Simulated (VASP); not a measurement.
Here is a VASP 6.6.1 calculation.

File POSCAR:

```
SiO2
1.0
    7.1895589190      0.0000000000      0.0000000000
   -3.5947794595      6.2263406658      0.0000000000
    0.0000000000      0.0000000000      6.7956060200
Si O
6 12
Direct
    0.5367833271      0.7683916635      0.4166666667
    0.4632166729      0.2316083365      0.9166666667
    0.2316083365      0.4632166729      0.7500000000
    0.7683916635      0.2316083365      0.5833333333
    0.7683916635      0.5367833271      0.2500000000
    0.2316083365      0.7683916635      0.0833333333
    0.6098871474      0.3901128526      0.0833333333
    0.0000000000      0.6906338603      0.1666666667
    0.7802257052      0.3901128526      0.4166666667
    0.6906338603      0.6906338603      0.3333333333
    0.3093661397      0.3093661397      0.8333333333
    0.6098871474      0.2197742948      0.7500000000
    0.2197742948      0.6098871474      0.9166666667
    0.3093661397      0.0000000000      0.0000000000
    0.0000000000      0.3093661397      0.6666666667
    0.3901128526      0.7802257052      0.2500000000
    0.3901128526      0.6098871474      0.5833333333
    0.6906338603      0.0000000000      0.5000000000
```

The input INCAR.step1:

```
PREC = Accurate
ENCUT = 660
ISMEAR = 0
SIGMA = 0.02
LREAL = F
LASPH = T
NELM = 120
NBANDS = 63
GGA = PE
ALGO = Normal
EDIFF = 1E-5
LWAVE = T
LCHARG = F
GGA_COMPAT = F
```

The input INCAR.step2:

```
PREC = Accurate
ENCUT = 660
EDIFF = 1E-6
ISMEAR = 0
SIGMA = 0.02
LREAL = F
LASPH = T
NELM = 120
ALGO = Normal
ISIF = 2
LWAVE = F
LCHARG = F
METAGGA = R2SCAN
LMIXTAU = T
NBANDS = 63
ISTART = 1
GGA_COMPAT = F
```

Contents of KPOINTS:

```
Automatic mesh
0
Gamma
  6 6 4
```

Potentials or basis: VASP PAW PBE potentials, release 64 (Si, O).

Run with:

```sh
$ cat potpaw_PBE.64/Si/POTCAR potpaw_PBE.64/O/POTCAR > POTCAR
$ cp INCAR.step1 INCAR
$ mpirun -np 1 vasp_std > vasp.out
$ cp INCAR.step2 INCAR
$ mpirun -np 1 vasp_std > vasp.out
```

Task: What does it give for the band gap on the k mesh?

Result: 6.43 eV (least direct gap 6.57 eV).

Task: Predict the largest force.

Result: 0.027 eV/Å.

Task: Predict the pressure.

Result: 8.8 GPa.

Forces in eV/Å, atoms in the order of the input:
```
Si   0.023  0.013  0.000
Si  -0.023 -0.013  0.000
Si   0.000 -0.027  0.000
Si   0.023 -0.013  0.000
Si   0.000  0.027  0.000
Si  -0.023  0.013  0.000
O    0.005 -0.003  0.000
O    0.011 -0.020  0.000
O   -0.005 -0.003  0.000
O   -0.011 -0.020  0.000
O    0.011  0.020  0.000
O    0.000  0.006  0.000
O    0.005  0.003  0.000
O    0.023  0.000  0.000
O   -0.011  0.020  0.000
O    0.000 -0.006  0.000
O   -0.005  0.003  0.000
O   -0.023  0.000  0.000
```

Caveat: the cell stands under pressure; the PAW data sets were made with another functional, which shifts forces and pressure a little. A k mesh can miss the band edges.

The r2SCAN single point behind this (18 atoms in its input) took 55 min of wall time on one MPI rank of virtual AMD Turin. The host was shared with other jobs.
